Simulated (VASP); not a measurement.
Input of a VASP 6.6.1 run:

File INCAR:

```
PREC     = Accurate       # precision mode
ENCUT    = 500            # plane-wave cutoff, eV
EDIFF    = 1E-6           # SCF threshold, eV
ISMEAR   = 0              # smearing method
SIGMA    = 0.15           # smearing width, eV
LREAL    = False          # projectors in reciprocal space
LASPH    = True           # aspherical terms in the spheres
NELM     = 120            # most SCF steps
ALGO     = Normal         # electronic algorithm
ISIF     = 2              # what is computed and relaxed
LWAVE    = False          # write WAVECAR
LCHARG   = False          # write CHGCAR
GGA      = PS             # functional
IVDW     = 12             # dispersion correction
NBANDS   = 18             # bands
GGA_COMPAT= False
```

File KPOINTS:

```
Automatic mesh
0
Gamma
  12 12 8
```

File POSCAR:

```
PtSe2
1.0
    3.7061859315      0.0000000000      0.0000000000
   -1.8530929658      3.2096511679      0.0000000000
    0.0000000000      0.0000000000      4.7116741748
Pt Se
1 2
Direct
    0.0000000000      0.0000000000      0.0000000000
    0.3333333333      0.6666666667      0.2937509639
    0.6666666667      0.3333333333      0.7062490361
```

Potentials or basis: VASP PAW PBE potentials, release 64 (Pt, Se).

The run is started by

```console
$ cat potpaw_PBE.64/Pt/POTCAR potpaw_PBE.64/Se/POTCAR > POTCAR
$ mpirun -np 1 vasp_std > vasp.out
```

**Question.** Predict the band gap on the k mesh.

**Answer.** Zero (bands 11 and 12 overlap by 0.58 eV).

**Question.** Estimate the largest force.

**Answer.** 1.216 eV/Å.

**Question.** Predict the pressure.

**Answer.** -4.2 GPa.

**Question.** What does it give for the dispersion energy per atom?

**Answer.** -0.464 eV.

Stress tensor (GPa, compression positive):
```
-3.38  0.00  0.00
 0.00 -3.38  0.00
 0.00  0.00 -5.87
```

Caveat: the cell stands under tension; the PAW data sets were made with another functional, which shifts forces and pressure a little; spin-orbit coupling is left out, which moves the levels of the heavy elements.

Timing: the PBEsol+D3(BJ) single point behind this (3 atoms in its input) needed 89 s of wall time on one MPI rank of Intel Xeon (Emerald Rapids). The host was shared, so the time is rough.
